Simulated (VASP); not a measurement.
**Al24H3NO36: single point with PBEsol**

Al24H3NO36, a slab with vacuum:

```
Al O N H
1.0
     9.51800    0.00000    0.00000
    -4.75900    8.24283    0.00000
     0.00000    0.00000   21.50635
Al O N H
24 36 1 3
Direct
  0.00000 0.00000 0.21692
  0.33516 0.16961 0.30509
  0.99982 0.00027 0.35741
  0.33333 0.16667 0.11625
  0.16667 0.33333 0.19418
  0.16944 0.33495 0.31717
  0.00000 0.50000 0.21692
  0.33445 0.66483 0.30509
  0.99973 0.49955 0.35745
  0.33333 0.66667 0.11625
  0.16667 0.83333 0.19418
  0.16666 0.83333 0.31777
  0.50000 0.00000 0.21692
  0.83333 0.16667 0.30593
  0.50045 0.00017 0.35742
  0.83333 0.16667 0.11625
  0.66667 0.33333 0.19418
  0.66505 0.33450 0.31717
  0.50000 0.50000 0.21692
  0.83038 0.66554 0.30509
  0.49999 0.50000 0.37712
  0.83333 0.66667 0.11625
  0.66667 0.83333 0.19418
  0.66550 0.83055 0.31717
  0.15312 0.00000 0.15521
  0.00000 0.15312 0.15521
  0.34688 0.34688 0.15521
  0.49511 0.17606 0.35948
  0.32777 0.32240 0.35740
  0.18096 0.00595 0.35875
  0.01021 0.33576 0.25899
  0.16431 0.17547 0.25837
  0.32076 0.48769 0.25660
  0.15312 0.50000 0.15521
  0.00000 0.65312 0.15521
  0.34688 0.84688 0.15521
  0.49463 0.67223 0.35740
  0.32499 0.81903 0.35875
  0.18094 0.50489 0.35948
  0.01117 0.83576 0.25872
  0.16424 0.67542 0.25872
  0.32459 0.98883 0.25872
  0.65312 0.00000 0.15521
  0.50000 0.15312 0.15521
  0.84688 0.34688 0.15521
  0.99653 0.17693 0.35898
  0.82307 0.31961 0.35898
  0.68040 0.00347 0.35898
  0.51230 0.33307 0.25660
  0.66423 0.17443 0.25900
  0.82451 0.48883 0.25837
  0.65312 0.50000 0.15521
  0.50000 0.65312 0.15521
  0.84688 0.84688 0.15521
  0.99404 0.67500 0.35875
  0.82394 0.81905 0.35948
  0.67759 0.50536 0.35740
  0.51117 0.83569 0.25837
  0.66692 0.67924 0.25660
  0.82557 0.98980 0.25900
  0.49979 0.49992 0.46957
  0.40331 0.50849 0.48575
  0.60474 0.59631 0.48587
  0.49112 0.39487 0.48581
```

```json
{"Program": "VASP 6.6.1", "Task": "single point", "Functional": "PBEsol", "Potentials or basis": "VASP PAW PBE potentials, release 64 (Al, O, N, H)", "Cutoff": "520 eV", "k mesh": "1 × 1 × 1", "Occupations": "gaussian, width 0.03 eV", "Spin": "no spin polarisation", "Dipole correction": "no", "Further INCAR settings": "LREAL = Auto; ALGO = Normal; EDIFF = 1e-06; NBANDS = 186; NELMDL = -8"}
```

| Quantity | Value |
| --- | --- |
| Largest force | 6.715 eV/Å |

Forces on the atoms (eV/Å):
```
Al  -0.007 -0.028 -2.498
Al   0.002  0.000  0.054
Al  -0.002 -0.006 -0.045
Al   0.025  0.039  6.710
Al   0.041  0.124 -0.492
Al  -0.005 -0.002  0.016
Al   0.027  0.008 -2.496
Al  -0.001 -0.002  0.054
Al   0.006  0.002 -0.046
Al   0.021 -0.041  6.710
Al   0.000  0.000 -0.480
Al   0.000  0.000  0.020
Al  -0.020  0.020 -2.497
Al   0.000  0.000  0.060
Al  -0.004  0.005 -0.045
Al   0.000  0.000  6.715
Al  -0.129 -0.026 -0.492
Al   0.004 -0.003  0.016
Al   0.000  0.000 -1.854
Al  -0.001  0.002  0.054
Al   0.000  0.000  0.115
Al  -0.046  0.002  6.710
Al   0.087 -0.098 -0.492
Al   0.001  0.006  0.016
O    1.867  0.477 -1.142
O   -1.383  1.373 -1.152
O   -0.488 -1.939 -1.286
O   -0.038  0.044 -0.126
O   -0.007 -0.044 -0.102
O    0.062  0.014 -0.127
O    0.053  0.013  0.024
O   -0.037  0.045  0.019
O   -0.033 -0.054  0.007
O    1.778  0.517 -1.242
O   -1.347  1.379 -1.143
O   -0.520 -1.856 -1.143
O   -0.035  0.027 -0.102
O   -0.019 -0.061 -0.126
O    0.058  0.011 -0.126
O    0.052  0.008  0.021
O   -0.032  0.041  0.021
O   -0.020 -0.049  0.021
O    1.881  0.511 -1.152
O   -1.336  1.282 -1.242
O   -0.498 -1.885 -1.152
O   -0.041  0.051 -0.131
O   -0.024 -0.062 -0.130
O    0.065  0.010 -0.131
O    0.063 -0.001  0.007
O   -0.038  0.040  0.023
O   -0.020 -0.053  0.019
O    1.923  0.546 -1.287
O   -1.435  1.392 -1.286
O   -0.442 -1.798 -1.242
O   -0.044  0.048 -0.126
O   -0.019 -0.055 -0.126
O    0.041  0.016 -0.102
O    0.057  0.009  0.019
O   -0.030  0.055  0.007
O   -0.016 -0.052  0.023
N    0.000  0.000 -0.128
H   -0.102  0.009  0.008
H    0.059  0.083  0.008
H    0.043 -0.093  0.008
```

Levels at points of the mesh, in eV from the Fermi level:
```csv
k point,band 145,band 146,band 147,band 148,band 149,band 150,band 151,band 152
"(0.00, 0.00, 0.00)",-0.58,-0.54,-0.21,-0.21,0.24,0.66,0.68,0.68
```

It took 19 min on 1 thread of Oxide Virtual Turin-like Processor, on a shared host, peak memory 1.5 GiB.

Caveat: the k points lie up to 0.76 Å⁻¹ apart; there is no dipole correction, which matters where the two faces differ; the PAW data sets were made with another functional, which shifts forces and pressure a little.
